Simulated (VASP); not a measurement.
# Cr (Fd-3m) in VASP: a series of runs

Runs on Cr. Level: PBEsol. Tasks: single point, relaxation of cell and atoms.

Program: VASP 6.6.1. These are calculated values, not measurements. Logs are shortened: lines on timing, memory, paths and dates and some standing lists are left out, and cuts for length are marked.

### 1 The cell of the first run

It takes space group Fd-3m (No. 227, cubic). The conventional cell has a = 5.013 Å, b = 5.013 Å, c = 5.013 Å, α = 90.00°, β = 90.00°, γ = 90.00°. Within 2.9 Å of Cr (site symmetry -43m) lie 4 Cr at 2.17 Å.

This isn't the form of Cr at room conditions, which is bcc.

### 2 Single point, PBEsol

INCAR

```
PREC = Accurate ; ENCUT = 520
EDIFF = 1E-6 ; ISMEAR = -1
SIGMA = 0.1 ; LREAL = F
LASPH = T ; NELM = 80
ALGO = Normal ; ISIF = 2
LWAVE = F ; LCHARG = T
GGA = PS ; LELF = T
LVHAR = T ; NBANDS = 19
```

KPOINTS

```
Automatic mesh
0
Gamma
  18 18 18
```

POSCAR

```
Cr
1.0
    0.0000000000      2.5065700399      2.5065700399
    2.5065700399      0.0000000000      2.5065700399
    2.5065700399      2.5065700399      0.0000000000
Cr
2
Direct
    0.1250000000      0.1250000000      0.1250000000
    0.8750000000      0.8750000000      0.8750000000
```

Potentials or basis: VASP PAW PBE potentials, release 64 (Cr_pv).

The run is started by

```bash
> cat potpaw_PBE.64/Cr_pv/POTCAR > POTCAR
> mpirun -np 1 vasp_std > vasp.out
```

OUTCAR:

```text
PREC = Accurate
   ENCUT = 520
   EDIFF = 1E-6
   ISMEAR = -1
   LREAL = F
   LASPH = T
   NELM = 80
   ISIF = 2
   GGA = PS

 ion  position               nearest neighbor table
   1  0.125  0.125  0.125-   2 2.17   2 2.17   2 2.17   2 2.17
   2  0.875  0.875  0.875-   1 2.17   1 2.17   1 2.17   1 2.17

  LATTYP: Found a face centered cubic cell.
 ALAT       =     5.0131400798

  Lattice vectors:

 A1 = (   0.0000000000,   2.5065700399,   2.5065700399)
 A2 = (   2.5065700399,   0.0000000000,   2.5065700399)
 A3 = (   2.5065700399,   2.5065700399,   0.0000000000)

Analysis of symmetry for initial positions (statically):
=====================================================================
 Subroutine PRICEL returns:
 Original cell was already a primitive cell.

 Routine SETGRP: Setting up the symmetry group for a
 face centered cubic supercell.

 Subroutine GETGRP returns: Found 48 space group operations
 (whereof 12 operations were pure point group operations)
 out of a pool of 48 trial point group operations.

The static configuration has the point symmetry D_3d.
 The point group associated with its full space group is O_h .

Analysis of symmetry for dynamics (positions and initial velocities):
=====================================================================
 Subroutine PRICEL returns:
 Original cell was already a primitive cell.

 Routine SETGRP: Setting up the symmetry group for a
 face centered cubic supercell.

 Subroutine GETGRP returns: Found 48 space group operations
 (whereof 12 operations were pure point group operations)
 out of a pool of 48 trial point group operations.

The dynamic configuration has the point symmetry D_3d.
 The point group associated with its full space group is O_h .

 Subroutine INISYM returns: Found 48 space group operations
 (whereof 12 operations are pure point group operations),
 and found     1 'primitive' translations

----------------------------------------------------------------------------------------

                                     Primitive cell

  volume of cell :      31.4970

  direct lattice vectors                    reciprocal lattice vectors
     0.000000000  2.506570040  2.506570040    -0.199475774  0.199475774  0.199475774
     2.506570040  0.000000000  2.506570040     0.199475774 -0.199475774  0.199475774
     2.506570040  2.506570040  0.000000000     0.199475774  0.199475774 -0.199475774

  length of vectors
     3.544825345  3.544825345  3.544825345     0.345502176  0.345502176  0.345502176

  position of ions in fractional coordinates (direct lattice)
     0.125000000  0.125000000  0.125000000
     0.875000000  0.875000000  0.875000000

  ion indices of the primitive-cell ions
   primitive index   ion index
                 1           1
                 2           2

----------------------------------------------------------------------------------------

 KPOINTS: Automatic mesh

Automatic generation of k-mesh.
 Grid dimensions read from file:
 generate k-points for:   18   18   18

 Generating k-lattice:

  Cartesian coordinates                     Fractional coordinates (reciprocal lattice)
    -0.011081987  0.011081987  0.011081987     0.055555556  0.000000000  0.000000000
     0.011081987 -0.011081987  0.011081987     0.000000000  0.055555556  0.000000000
     0.011081987  0.011081987 -0.011081987     0.000000000  0.000000000  0.055555556

  Length of vectors
     0.019194565  0.019194565  0.019194565

  Shift w.r.t. Gamma in fractional coordinates (k-lattice)
     0.000000000  0.000000000  0.000000000

 Subroutine IBZKPT returns following result:
 ===========================================

 Found    195 irreducible k-points:

 Following reciprocal coordinates:
            Coordinates               Weight
  0.000000  0.000000  0.000000      1.000000
  0.055556  0.000000  0.000000      8.000000
  0.111111  0.000000  0.000000      8.000000
  0.166667  0.000000  0.000000      8.000000
  0.222222  0.000000  0.000000      8.000000
  0.277778  0.000000  0.000000      8.000000
[... 16 lines left out ...]
 -0.277778  0.055556  0.000000     24.000000
 -0.222222  0.055556  0.000000     24.000000
 [... further k-points ...]
   k-points           NKPTS =    195   k-points in BZ     NKDIM =    195   number of bands    NBANDS=     19
   number of dos      NEDOS =    301   number of ions     NIONS =      2
   total plane-waves  NPLWV =  21952
   dimension x,y,z NGX =    28 NGY =   28 NGZ =   28
   dimension x,y,z NGXF=    56 NGYF=   56 NGZF=   56
   ions per type =               2
   NGX,Y,Z   is equivalent  to a cutoff of  13.13, 13.13, 13.13 a.u.
   NGXF,Y,Z  is equivalent  to a cutoff of  26.26, 26.26, 26.26 a.u.
 SYSTEM =  unknown system
   PREC   = accura    normal or accurate (medium, high low for compatibility)
   ISTART =      0    job   : 0-new  1-cont  2-samecut
   ICHARG =      2    charge: 1-file 2-atom 10-const
   ISPIN  =      1    spin polarized calculation?
   LNONCOLLINEAR =      F non collinear calculations
   LSORBIT =      F    spin-orbit coupling
   LASPH  =      T    aspherical Exc in radial PAW
   ENCUT  =  520.0 eV  38.22 Ry    6.18 a.u.   6.59  6.59  6.59*2*pi/ulx,y,z
   NELM   =     80;   NELMIN=  2; NELMDL= -5     # of ELM steps
   EDIFF  = 0.1E-05   stopping-criterion for ELM
   LREAL  =      F    real-space projection
   EDIFFG = 0.1E-04   stopping-criterion for IOM
   NSW    =      0    number of steps for IOM
   IBRION =     -1    ionic relax: 0-MD 1-quasi-New 2-CG
   NFREE  =      0    steps in history (QN), initial steepest desc. (CG)
   ISIF   =      2    stress and relaxation
   ISYM   =      2    0-nonsym 1-usesym 2-fastsym
   POTIM  = 0.5000    time-step for ionic-motion
   TEBEG  =    0.0;   TEEND  =   0.0 temperature during run
   PSTRESS=    0.0 pullay stress
   NELECT =      24.0000    total number of electrons
   NUPDOWN=      -1.0000    fix difference up-down
   EMIN   =  10.00;   EMAX   =-10.00  energy-range for DOS
   EFERMI =   0.00;   METHOD = LEGACY
   ISMEAR =    -1;   SIGMA  =   0.10  broadening in eV -4-tet -1-fermi 0-gaus
   EFERMI_NEDOS =   21; number of points for ismear=-14 and -15
   IALGO  =     38    algorithm
   IMIX   =      4    mixing-type and parameters
     AMIX     =   0.40;   BMIX     =  1.00
     AMIX_MAG =   1.60;   BMIX_MAG =  1.00
  volume/ion in A,a.u.               =      15.75       106.28
  Fermi-wavevector in a.u.,A,eV,Ry     =   1.495278  2.825667 30.420689  2.235858
  Thomas-Fermi vector in A             =   2.607444
   LORBIT       =      0    0 simple, 1 ext, 2 COOP (PROOUT), +10 PAW based schemes
   GGA     = PS    functional components
   LHFCALC =     F    Hartree Fock is set to
   AEXX    =    0.0000 exact exchange contribution
   IVDW    =     0    specifies the selected vdW correction
   LEPSILON=     F    determine dielectric tensor
   LRPA    =     F    only Hartree local field effects (RPA)
 non-spin polarized calculation
  energy-cutoff  :      520.00
  volume of cell :       31.50
 maximum number of plane-waves:       877
   NGX = 13   NGY = 13   NGZ = 13

 number of electron      24.0000012 magnetization

 Free energy of the ion-electron system (eV)
  ---------------------------------------------------
  ext. energy  EPLUGINS =         0.00000000
  ---------------------------------------------------
  free energy    TOTEN  =       -16.00921603 eV

  energy without entropy =      -15.88235047  energy(sigma->0) =      -15.94578325

 E-fermi :   6.6292     XC(G=0): -11.7352

 val. band max:        6.6230209409   @ k =   0.3889   0.1667   0.0000
 cond. band min:       6.6303650119   @ k =  -0.2778   0.2778   0.0556
 fundamental gap:      0.0073440710
 Fermi energy:         6.6291764664

 k-point     1 :       0.0000    0.0000    0.0000
  band No.  band energies     occupation
      1     -35.9346      2.00000
      2     -35.9346      2.00000
      3     -35.9346      2.00000
      4     -35.0190      2.00000
      5     -35.0190      2.00000
      6     -35.0190      2.00000
[... 11 lines left out ...]
     18      15.0285      0.00000
     19      15.0292      0.00000

 k-point     2 :       0.0556    0.0000    0.0000
  band No.  band energies     occupation
      1     -35.9384      2.00000
      2     -35.9384      2.00000
      3     -35.9348      2.00000
      4     -35.0195      2.00000
      5     -35.0151      2.00000
      6     -35.0151      2.00000
[... 11 lines left out ...]
     18      15.0284      0.00000
     19      15.0292      0.00000

 k-point     3 :       0.1111    0.0000    0.0000
  band No.  band energies     occupation
      1     -35.9492      2.00000
      2     -35.9492      2.00000
      3     -35.9357      2.00000
      4     -35.0209      2.00000
      5     -35.0040      2.00000
      6     -35.0040      2.00000
[... 11 lines left out ...]
     18      15.0284      0.00000
     19      15.0292      0.00000

 k-point     4 :       0.1667    0.0000    0.0000
  band No.  band energies     occupation
      1     -35.9653      2.00000
      2     -35.9653      2.00000
      3     -35.9372      2.00000
      4     -35.0229      2.00000
      5     -34.9876      2.00000
      6     -34.9876      2.00000
[... 11 lines left out ...]
     18      15.0291      0.00000
     19      15.0317      0.00000

 k-point     5 :       0.2222    0.0000    0.0000
  band No.  band energies     occupation
      1     -35.9843      2.00000
      2     -35.9843      2.00000
      3     -35.9394      2.00000
      4     -35.0249      2.00000
      5     -34.9681      2.00000
      6     -34.9681      2.00000
[... 11 lines left out ...]
     18      15.0284      0.00000
     19      15.0290      0.00000
[... 334 lines left out ...]
      2     -36.0378      2.00000
      3     -35.9240      2.00000
      4     -35.0490      2.00000
      5     -34.9133      2.00000
      6     -34.8923      2.00000
[... 11 lines left out ...]
     18      11.5926      0.00000
     19      15.0291      0.00000

 k-point    22 :      -0.3333    0.0556    0.0000
  band No.  band energies     occupation
      1     -36.0512      2.00000
      2     -36.0233      2.00000
      3     -35.9241      2.00000
      4     -35.0467      2.00000
      5     -34.9280      2.00000
      6     -34.9037      2.00000
[... 11 lines left out ...]
     18      12.5359      0.00000
     19      15.0291      0.00000

 k-point    23 :      -0.2778    0.0556    0.0000
  band No.  band energies     occupation
      1     -36.0343      2.00000
      2     -36.0054      2.00000
      3     -35.9243      2.00000
      4     -35.0435      2.00000
      5     -34.9464      2.00000
      6     -34.9202      2.00000
[... 11 lines left out ...]
     18      13.6921      0.00000
     19      15.0288      0.00000

 k-point    24 :      -0.2222    0.0556    0.0000
  band No.  band energies     occupation
      1     -36.0137      2.00000
      2     -35.9858      2.00000
      3     -35.9250      2.00000
      4     -35.0394      2.00000
      5     -34.9664      2.00000
      6     -34.9404      2.00000
[... 11 lines left out ...]
     18      14.9794      0.00000
     19      15.0321      0.00000

 [... further k-points ...]

------------------------ aborting loop because EDIFF is reached ----------------------------------------

  FORCE on cell =-STRESS in cart. coord.  units (eV):
  Direction    XX          YY          ZZ          XY          YZ          ZX
  --------------------------------------------------------------------------------------
  -------------------------------------------------------------------------------------
  Total        0.0566645      0.0566645      0.0566645      0.0000000      0.0000000     -0.0000000
  in kB        2.8823844      2.8823844      2.8823844      0.0000000      0.0000000     -0.0000000
  external PRESSURE =       2.8823844 kB  Pullay stress =       0.0000000 kB

 VOLUME and BASIS-vectors are now :
 -----------------------------------------------------------------------------
  energy-cutoff  :      520.00
  volume of cell :       31.50
      direct lattice vectors                 reciprocal lattice vectors
     0.000000000  2.506570040  2.506570040    -0.199475774  0.199475774  0.199475774
     2.506570040  0.000000000  2.506570040     0.199475774 -0.199475774  0.199475774
     2.506570040  2.506570040  0.000000000     0.199475774  0.199475774 -0.199475774

 POSITION                                       TOTAL-FORCE (eV/Angst)
 -----------------------------------------------------------------------------------
      0.62664      0.62664      0.62664         0.000000     -0.000000      0.000000
      4.38650      4.38650      4.38650        -0.000000      0.000000     -0.000000
 -----------------------------------------------------------------------------------
    total drift:                                0.000000     -0.000000     -0.000000

  FREE ENERGIE OF THE ION-ELECTRON SYSTEM (eV)
  ---------------------------------------------------
  free  energy   TOTEN  =       -16.0092160338 eV

  energy  without entropy=      -15.8823504701  energy(sigma->0) =      -15.94578325
```

Wall time 2.7 min (1 thread of Intel Xeon 8259CL, shared host); peak memory 0.23 GiB.

Results:

| Quantity | Value |
| --- | --- |
| Free energy | -16.0092 eV |
| Pressure | 0.3 GPa |
| Band gap on the k mesh | zero (bands 12 and 13 overlap by 0.58 eV) |

Caveat: the PAW data sets were made with another functional, which shifts forces and pressure a little; the run has no spin polarisation. Spin polarisation is off, so any magnetic state and its effect on volume and gap are missing.

(Part 1 of 2 ends here.)

The gap in the log of VASP goes by the Fermi energy; the results here count the filled bands.